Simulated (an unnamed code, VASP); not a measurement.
**One calculation of WSe2, two programs**

Contents of INCAR:

```
ALGO = Normal ; DIPOL = 0.5 0.5 0.379
EDIFF = 1E-6 ; ENCUT = 400
GGA = PS ; GGA_COMPAT = F
IDIPOL = 3 ; ISIF = 2
ISMEAR = 0 ; LASPH = T
LCHARG = T ; LDIPOL = T
LELF = T ; LREAL = F
LVACPOTAV = T ; LVHAR = T
LWAVE = F ; NBANDS = 20
NELM = 120 ; NELMDL = -8
PREC = Accurate ; SIGMA = 0.04
```

KPOINTS

```
k-points
0
Gamma
  12 12 1
```

Contents of POSCAR:

```
WSe2
1.0
    3.3115607902      0.0000000000      0.0000000000
   -1.6557803951      2.8678957705      0.0000000000
    0.0000000000      0.0000000000     24.8200000000
Se W
2 1
Direct
    0.6666666667      0.3333333333      0.3118886649
    0.6666666667      0.3333333333      0.4455591043
    0.3333333333      0.6666666667      0.3786777720
```

Input for the unnamed code:

```yaml
crystal:
  lattice:
    - [3.3115610313, 0.0, 0.0]
    - [-1.6557805156, 2.8678959793, 0.0]
    - [0.0, 0.0, 24.82]
  atoms:
    - { symbol: Se, position: [0.6666666667, 0.3333333333, 0.3118886714] }
    - { symbol: W, position: [0.3333333333, 0.6666666667, 0.3786777748] }
    - { symbol: Se, position: [0.6666666667, 0.3333333333, 0.4455591035] }
basis:
  ecutwfc: 420
kpoints:
  mp_grid: { grid: [12, 12, 1] }
hamiltonian:
  xc: pbesol
  pseudopotentials: { kind: paw, paw: { folder: soft_1 } }
scf:
  occupations: { method: gaussian, width: 0.04 }
  n_extra_bands: 7
  max_iter: 160
output:
  forces: true
  eigenvalues: true
  write_density: true
  write_potential: true
  elf: true
  volumetric_format: npy
efield:
  axis: 3
  dipole_correction: true
```

Alike in both runs: task single point; functional PBEsol; k mesh 12 × 12 × 1; occupations gaussian, width 0.04 eV; no spin polarisation.

|  | VASP | unnamed code |
| --- | --- | --- |
| version | VASP 6.6.1 | unnamed code |
| potentials or method | VASP PAW PBE potentials, release 64 (Se, W_sv), cutoff 400 eV | scalar-relativistic, plane waves, PAW |
| valence electrons in the cell | 26 | 46 |

The unnamed code gave:

- gap on the k mesh at the Fermi level (eV): 1.53
- least direct gap on the mesh (eV): 1.53
- rms of the force components (eV/Å): 0.020

Problem. What did VASP give for the same quantities?

Solution. gap on the k mesh at the Fermi level (eV): 1.53; least direct gap on the mesh (eV): 1.53; rms of the force components (eV/Å): 0.019.

VASP's potentials were made for PBE, not for PBEsol, and the unnamed code warns of the same on its side. VASP's potentials hold 26 valence electrons a cell and the unnamed code's 46, so a difference there can come from the potentials and not from the codes. The unnamed code's warnings: xc potential rough in thin density.

Neither program's run includes spin-orbit coupling.

Run times:

|  | unnamed code | VASP |
| --- | --- | --- |
| wall time | 8.4 s | not given |
| run on | 2 threads | 1 core |
| processor | Intel Xeon Platinum 8488C (Sapphire Rapids) | AMD EPYC 7R13 (Zen 3) |
| launch command | `dft run input.yaml --threads 2 --pin off --max-ram 5120MiB --backend cpu --events-out ev --progress --plain --runs-dir out` | `mpirun -np 1 vasp_std > vasp.out` |

Each time is that of a single run on a shared host, so it is rough. A time includes anything else that the run computed. The unnamed code was a development build. These times show the scale of the cost.
